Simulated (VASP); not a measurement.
# MgGeSb2 (P-4m2) in VASP: further runs, part 2 of 2

VASP 6.6.1. The steps go on from the part before.

**3. Single point, r2SCAN (30.03 Å³/atom)**

This run uses another cell than the first one, of 30.03 Å³/atom.

POSCAR

```
MgGeSb2
1.0
    4.3423845472      0.0000000000      0.0000000000
    0.0000000000      4.3423845472      0.0000000000
    0.0000000000      0.0000000000     12.7399565329
Mg Sb Ge
2 4 2
Direct
    0.5000000000      0.0000000000      0.8713098534
    0.0000000000      0.5000000000      0.1286901466
    0.5000000000      0.5000000000      0.0000000000
    0.0000000000      0.0000000000      0.2637512166
    0.5000000000      0.5000000000      0.5000000000
    0.0000000000      0.0000000000      0.7362487834
    0.5000000000      0.0000000000      0.3801310925
    0.0000000000      0.5000000000      0.6198689075
```

INCAR.step1

```
SYSTEM = MgGeSb2
  PREC = Accurate
  ENCUT = 520
  ISMEAR = -1
  SIGMA = 0.02
  LREAL = .False.
  LASPH = .True.
  NELM = 60
  NBANDS = 36
  GGA = PE
  ALGO = Normal
  EDIFF = 1E-4
  LWAVE = .True.
  LCHARG = .False.
```

INCAR.step2

```
SYSTEM = MgGeSb2
  PREC = Accurate
  ENCUT = 520
  EDIFF = 1E-7
  ISMEAR = -1
  SIGMA = 0.02
  LREAL = .False.
  LASPH = .True.
  NELM = 60
  ALGO = Normal
  ISIF = 2
  LWAVE = .False.
  LCHARG = .False.
  METAGGA = R2SCAN
  LMIXTAU = .True.
  NBANDS = 36
  ISTART = 1
```

KPOINTS

```
regular mesh
0
Gamma
  6 6 2
  0 0 0
```

Potentials or basis: VASP PAW PBE potentials, release 64 (Mg, Sb, Ge_d).

Command:

```sh
> cat potpaw_PBE.64/Mg/POTCAR potpaw_PBE.64/Sb/POTCAR potpaw_PBE.64/Ge_d/POTCAR > POTCAR
> cp INCAR.step1 INCAR
> mpirun -np 1 vasp_std > vasp.out
> cp INCAR.step2 INCAR
> mpirun -np 1 vasp_std > vasp.out
```

OUTCAR:

```text
SYSTEM = MgGeSb2
   PREC = Accurate
   ENCUT = 520
   EDIFF = 1E-7
   ISMEAR = -1
   LREAL = .False.
   LASPH = .True.
   NELM = 60
   ISIF = 2
   METAGGA = R2SCAN
   ISTART = 1

 ion  position               nearest neighbor table
   1  0.500  0.000  0.871-   3 2.72   3 2.72   6 2.77   6 2.77
   2  0.000  0.500  0.129-   3 2.72   3 2.72   4 2.77   4 2.77
   3  0.500  0.500  0.000-   1 2.72   2 2.72   1 2.72   2 2.72
   4  0.000  0.000  0.264-   7 2.63   7 2.63   2 2.77   2 2.77
   5  0.500  0.500  0.500-   7 2.65   8 2.65   7 2.65   8 2.65
   6  0.000  0.000  0.736-   8 2.63   8 2.63   1 2.77   1 2.77
   7  0.500  0.000  0.380-   4 2.63   4 2.63   5 2.65   5 2.65
   8  0.000  0.500  0.620-   6 2.63   6 2.63   5 2.65   5 2.65

  LATTYP: Found a simple tetragonal cell.
 ALAT       =     4.3423845472
 C/A-ratio  =     2.9338618896

  Lattice vectors:

 A1 = (   4.3423845472,   0.0000000000,   0.0000000000)
 A2 = (   0.0000000000,   4.3423845472,   0.0000000000)
 A3 = (   0.0000000000,   0.0000000000,  12.7399565329)

Analysis of symmetry for initial positions (statically):
[... 186 lines left out ...]
 k-point     1 :       0.0000    0.0000    0.0000
  band No.  band energies     occupation
      1     -21.7701      2.00000
      2     -21.7690      2.00000
      3     -21.7677      2.00000
      4     -21.7677      2.00000
      5     -21.7337      2.00000
      6     -21.7337      2.00000
[... 769 lines left out ...]
     35      10.2188      0.00000
     36      10.5714      0.00000

------------------------ aborting loop because EDIFF is reached ----------------------------------------

  FORCE on cell =-STRESS in cart. coord.  units (eV):
  Direction    XX          YY          ZZ          XY          YZ          ZX
  --------------------------------------------------------------------------------------
  -------------------------------------------------------------------------------------
  Total        4.5168786      4.5168786      4.5380968      0.0000000      0.0000000     -0.0000000
  in kB       30.1248223     30.1248223     30.2663345      0.0000000      0.0000000     -0.0000000
  external PRESSURE =      30.1719930 kB  Pullay stress =       0.0000000 kB

 VOLUME and BASIS-vectors are now :
 -----------------------------------------------------------------------------
  energy-cutoff  :      520.00
  volume of cell :      240.23
      direct lattice vectors                 reciprocal lattice vectors
     4.342384547  0.000000000  0.000000000     0.230288218  0.000000000  0.000000000
     0.000000000  4.342384547  0.000000000     0.000000000  0.230288218  0.000000000
     0.000000000  0.000000000 12.739956533     0.000000000  0.000000000  0.078493203

 POSITION                                       TOTAL-FORCE (eV/Angst)
 -----------------------------------------------------------------------------------
      2.17119      0.00000     11.10045        -0.000000     -0.000000     -0.020731
      0.00000      2.17119      1.63951         0.000000      0.000000      0.020731
      2.17119      2.17119      0.00000        -0.000000      0.000000      0.000000
      0.00000      0.00000      3.36018        -0.000000      0.000000     -0.124658
      2.17119      2.17119      6.36998        -0.000000      0.000000      0.000000
      0.00000      0.00000      9.37978        -0.000000     -0.000000      0.124658
      2.17119      0.00000      4.84285         0.000000      0.000000      0.053288
      0.00000      2.17119      7.89710        -0.000000      0.000000     -0.053288
 -----------------------------------------------------------------------------------
    total drift:                                0.000000      0.000000      0.000000

  FREE ENERGIE OF THE ION-ELECTRON SYSTEM (eV)
  ---------------------------------------------------
  free  energy   TOTEN  =      -138.7930020606 eV

  energy  without entropy=     -138.7882521983  energy(sigma->0) =     -138.79062713
```

OUTCAR.step1:

```text
SYSTEM = MgGeSb2
   PREC = Accurate
   ENCUT = 520
   ISMEAR = -1
   LREAL = .False.
   LASPH = .True.
[... 1017 lines left out ...]
      0.00000      0.00000      9.37978        -0.000000     -0.000000      0.237604
      2.17119      0.00000      4.84285        -0.000000     -0.000000      0.034385
      0.00000      2.17119      7.89710        -0.000000     -0.000000     -0.034385
 -----------------------------------------------------------------------------------
    total drift:                                0.000000     -0.000000      0.000000

  FREE ENERGIE OF THE ION-ELECTRON SYSTEM (eV)
  ---------------------------------------------------
  free  energy   TOTEN  =       -28.1270237229 eV

  energy  without entropy=      -28.1226729883  energy(sigma->0) =      -28.12484836
```

It took 6.2 min on 1 thread of AMD EPYC 9R45 (Zen 5), shared host; peak memory 0.41 GiB.

What came out:

* Free energy: -138.7930 eV
* Pressure: 3.0 GPa
* Largest force: 0.125 eV/Å
* Band gap on the k mesh: zero (bands 26 and 27 overlap by 0.22 eV)

Forces on the atoms (eV/Å):
```
Mg   0.000  0.000 -0.021
Mg   0.000  0.000  0.021
Sb   0.000  0.000  0.000
Sb   0.000  0.000 -0.125
Sb   0.000  0.000  0.000
Sb   0.000  0.000  0.125
Ge   0.000  0.000  0.053
Ge   0.000  0.000 -0.053
```

Levels at points of the mesh, in eV from the Fermi level:
```tsv
k point	band 24	band 25	band 26	band 27	band 28	band 29
(0.00, 0.00, 0.00)	-0.68	-0.49	-0.25	0.04	0.04	0.21
(0.50, 0.00, 0.00)	-1.20	-0.51	-0.45	-0.03	0.17	2.51
(0.50, 0.50, 0.00)	-2.09	-2.09	-1.55	0.69	0.76	0.76
(0.00, 0.00, 0.50)	-0.70	-0.31	-0.17	-0.17	0.05	0.52
(0.50, 0.00, 0.50)	-1.91	-0.51	-0.01	0.17	0.24	2.67
(0.50, 0.50, 0.50)	-2.23	-2.23	-1.62	1.04	1.10	1.10
```

Caveat: the cell stands under pressure; semilocal functionals underestimate gaps, and a narrow one can read as zero; the PAW data sets were made with another functional, which shifts forces and pressure a little; spin-orbit coupling is left out, which moves the levels of the heavy elements.

**4. Single point, r2SCAN (30.99 Å³/atom)**

This run uses another cell than the first one, of 30.99 Å³/atom.

POSCAR, as its differences from that of step 3:

```diff
@@ -2,5 +2,5 @@
 1.0
-    4.3423845472      0.0000000000      0.0000000000
-    0.0000000000      4.3423845472      0.0000000000
-    0.0000000000      0.0000000000     12.7399565329
+    4.3880972175      0.0000000000      0.0000000000
+    0.0000000000      4.3880972175      0.0000000000
+    0.0000000000      0.0000000000     12.8740711942
 Mg Sb Ge
```

INCAR.step1

```
SYSTEM = MgGeSb2
PREC = Accurate ; ENCUT = 520
ISMEAR = -1 ; SIGMA = 0.02
LREAL = .False. ; LASPH = .True.
NELM = 60 ; NBANDS = 36
GGA = PE ; ALGO = Normal
EDIFF = 1E-4 ; LWAVE = .True.
LCHARG = .False.
```

INCAR.step2

```
SYSTEM = MgGeSb2
PREC = Accurate ; ENCUT = 520
EDIFF = 1E-7 ; ISMEAR = -1
SIGMA = 0.02 ; LREAL = .False.
LASPH = .True. ; NELM = 60
ALGO = Normal ; ISIF = 2
LWAVE = .False. ; LCHARG = .False.
METAGGA = R2SCAN ; LMIXTAU = .True.
NBANDS = 36 ; ISTART = 1
```

KPOINTS is that of step 3.

Potentials or basis: VASP PAW PBE potentials, release 64 (Mg, Sb, Ge_d).

Command:

```sh
> cat potpaw_PBE.64/Mg/POTCAR potpaw_PBE.64/Sb/POTCAR potpaw_PBE.64/Ge_d/POTCAR > POTCAR
> cp INCAR.step1 INCAR
> mpirun -np 1 vasp_std > vasp.out
> cp INCAR.step2 INCAR
> mpirun -np 1 vasp_std > vasp.out
```

OUTCAR:

```text
SYSTEM = MgGeSb2
   PREC = Accurate
   ENCUT = 520
   EDIFF = 1E-7
   ISMEAR = -1
   LREAL = .False.
   LASPH = .True.
   NELM = 60
   ISIF = 2
   METAGGA = R2SCAN
   ISTART = 1

 ion  position               nearest neighbor table
   1  0.500  0.000  0.871-   3 2.75   3 2.75   6 2.80   6 2.80
   2  0.000  0.500  0.129-   3 2.75   3 2.75   4 2.80   4 2.80
   3  0.500  0.500  0.000-   1 2.75   2 2.75   1 2.75   2 2.75
   4  0.000  0.000  0.264-   7 2.66   7 2.66   2 2.80   2 2.80
   5  0.500  0.500  0.500-   7 2.68   8 2.68   7 2.68   8 2.68
   6  0.000  0.000  0.736-   8 2.66   8 2.66   1 2.80   1 2.80
   7  0.500  0.000  0.380-   4 2.66   4 2.66   5 2.68   5 2.68
   8  0.000  0.500  0.620-   6 2.66   6 2.66   5 2.68   5 2.68

  LATTYP: Found a simple tetragonal cell.
 ALAT       =     4.3880972175
 C/A-ratio  =     2.9338618896

  Lattice vectors:

 A1 = (   4.3880972175,   0.0000000000,   0.0000000000)
 A2 = (   0.0000000000,   4.3880972175,   0.0000000000)
 A3 = (   0.0000000000,   0.0000000000,  12.8740711942)

Analysis of symmetry for initial positions (statically):
[... 187 lines left out ...]
 k-point     1 :       0.0000    0.0000    0.0000
  band No.  band energies     occupation
      1     -22.0057      2.00000
      2     -22.0049      2.00000
      3     -22.0042      2.00000
      4     -22.0042      2.00000
      5     -21.9702      2.00000
      6     -21.9702      2.00000
[... 769 lines left out ...]
     35       9.7934      0.00000
     36      10.1858      0.00000

------------------------ aborting loop because EDIFF is reached ----------------------------------------

  FORCE on cell =-STRESS in cart. coord.  units (eV):
  Direction    XX          YY          ZZ          XY          YZ          ZX
  --------------------------------------------------------------------------------------
  -------------------------------------------------------------------------------------
  Total        2.1856987      2.1856987      2.2129282      0.0000000      0.0000000     -0.0000000
  in kB       14.1264323     14.1264323     14.3024199      0.0000000      0.0000000     -0.0000000
  external PRESSURE =      14.1850948 kB  Pullay stress =       0.0000000 kB

 VOLUME and BASIS-vectors are now :
 -----------------------------------------------------------------------------
  energy-cutoff  :      520.00
  volume of cell :      247.90
      direct lattice vectors                 reciprocal lattice vectors
     4.388097218  0.000000000  0.000000000     0.227889208  0.000000000  0.000000000
     0.000000000  4.388097218  0.000000000     0.000000000  0.227889208  0.000000000
     0.000000000  0.000000000 12.874071194     0.000000000  0.000000000  0.077675506

 POSITION                                       TOTAL-FORCE (eV/Angst)
 -----------------------------------------------------------------------------------
      2.19405      0.00000     11.21731        -0.000000     -0.000000     -0.015742
      0.00000      2.19405      1.65677        -0.000000     -0.000000      0.015742
      2.19405      2.19405      0.00000        -0.000000     -0.000000      0.000000
      0.00000      0.00000      3.39555        -0.000000     -0.000000     -0.075958
      2.19405      2.19405      6.43704        -0.000000      0.000000      0.000000
      0.00000      0.00000      9.47852        -0.000000     -0.000000      0.075958
      2.19405      0.00000      4.89383         0.000000     -0.000000      0.032050
      0.00000      2.19405      7.98024        -0.000000     -0.000000     -0.032050
 -----------------------------------------------------------------------------------
    total drift:                                0.000000     -0.000000      0.000000

  FREE ENERGIE OF THE ION-ELECTRON SYSTEM (eV)
  ---------------------------------------------------
  free  energy   TOTEN  =      -138.8983789891 eV

  energy  without entropy=     -138.8947882525  energy(sigma->0) =     -138.89658362
```

OSZICAR.step1:

```text
N       E                     dE             d eps       ncg     rms          rms(c)
DAV:   1     0.420738569027E+03    0.42074E+03   -0.21690E+04  1736   0.192E+03
DAV:   2     0.355020701967E+02   -0.38524E+03   -0.36798E+03  1544   0.536E+02
DAV:   3    -0.257161852768E+02   -0.61218E+02   -0.60032E+02  1664   0.144E+02
DAV:   4    -0.289009083981E+02   -0.31847E+01   -0.31667E+01  1704   0.389E+01
DAV:   5    -0.289830963691E+02   -0.82188E-01   -0.82127E-01  1776   0.675E+00    0.633E+00
DAV:   6    -0.284110399037E+02    0.57206E+00   -0.38843E+00  1724   0.562E+00    0.363E+00
DAV:   7    -0.283047490799E+02    0.10629E+00   -0.86026E-01  1664   0.297E+00    0.257E+00
DAV:   8    -0.282914193865E+02    0.13330E-01   -0.14114E-01  1768   0.140E+00    0.589E-01
DAV:   9    -0.282913125574E+02    0.10683E-03   -0.12277E-02  1824   0.600E-01    0.171E-01
DAV:  10    -0.282919907281E+02   -0.67817E-03   -0.38557E-03  1500   0.215E-01    0.614E-02
DAV:  11    -0.282920816396E+02   -0.90911E-04   -0.22885E-04  1452   0.969E-02
   1 F= -.28292082E+02 E0= -.28290071E+02  d E =-.402116E-02
```

Wall time 7.1 min (1 thread of AMD EPYC 9R45 (Zen 5), shared host); peak memory 0.44 GiB.

Results:

| Quantity | Value |
| --- | --- |
| Free energy | -138.8984 eV |
| Pressure | 1.4 GPa |
| Largest force | 0.076 eV/Å |
| Band gap on the k mesh | zero (bands 26 and 27 overlap by 0.21 eV) |

Forces in eV/Å, atoms in the order of the input:
```
Mg   0.000  0.000 -0.016
Mg   0.000  0.000  0.016
Sb   0.000  0.000  0.000
Sb   0.000  0.000 -0.076
Sb   0.000  0.000  0.000
Sb   0.000  0.000  0.076
Ge   0.000  0.000  0.032
Ge   0.000  0.000 -0.032
```

Levels at points of the mesh, in eV from the Fermi level:
| k point | band 22 | band 23 | band 24 | band 25 | band 26 | band 27 | band 28 | band 29 | band 30 | band 31 |
| --- | --- | --- | --- | --- | --- | --- | --- | --- | --- | --- |
| (0.00, 0.00, 0.00) | -0.81 | -0.81 | -0.68 | -0.54 | -0.21 | 0.04 | 0.04 | 0.23 | 0.89 | 2.46 |
| (0.50, 0.00, 0.00) | -2.66 | -1.66 | -1.16 | -0.49 | -0.49 | -0.06 | 0.17 | 2.51 | 2.51 | 2.66 |
| (0.50, 0.50, 0.00) | -3.40 | -2.91 | -2.00 | -2.00 | -1.49 | 0.73 | 0.77 | 0.77 | 1.37 | 3.77 |
| (0.00, 0.00, 0.50) | -1.83 | -0.67 | -0.67 | -0.27 | -0.15 | -0.15 | 0.11 | 0.48 | 0.71 | 2.67 |
| (0.50, 0.00, 0.50) | -2.59 | -2.42 | -1.86 | -0.49 | -0.04 | 0.17 | 0.21 | 2.63 | 2.67 | 2.73 |
| (0.50, 0.50, 0.50) | -3.34 | -2.98 | -2.14 | -2.14 | -1.55 | 1.06 | 1.08 | 1.08 | 1.96 | 2.31 |

Caveat: semilocal functionals underestimate gaps, and a narrow one can read as zero; the PAW data sets were made with another functional, which shifts forces and pressure a little; spin-orbit coupling is left out, which moves the levels of the heavy elements.

**5. Overview**

```csv
level,cell,gap on the mesh (eV),pressure (GPa),largest force (eV/Å)
PBE,"a = 4.566, b = 4.566, c = 13.393 Å, 8 atoms, atomic positions A",none,-1.9,0.05
r2SCAN,"a = 4.342, b = 4.342, c = 12.740 Å, 8 atoms, atomic positions B",none,3.0,0.12
r2SCAN,"a = 4.388, b = 4.388, c = 12.874 Å, 8 atoms, atomic positions B",none,1.4,0.08
```

Alike in all rows: task single point; potentials or basis VASP PAW PBE potentials, release 64 (Mg, Sb, Ge_d); no spin polarisation; k mesh 6 × 6 × 2; cutoff (eV) 520; smearing fermi-dirac 0.02 eV.

Caveats: semilocal functionals underestimate gaps, and a narrow one can read as zero; spin-orbit coupling is left out, which moves the levels of the heavy elements; the PAW data sets were made with another functional, which shifts forces and pressure a little (at least some runs); the cell stands under pressure (at least some runs).

Absolute energies hang on the potentials; compare differences alone.
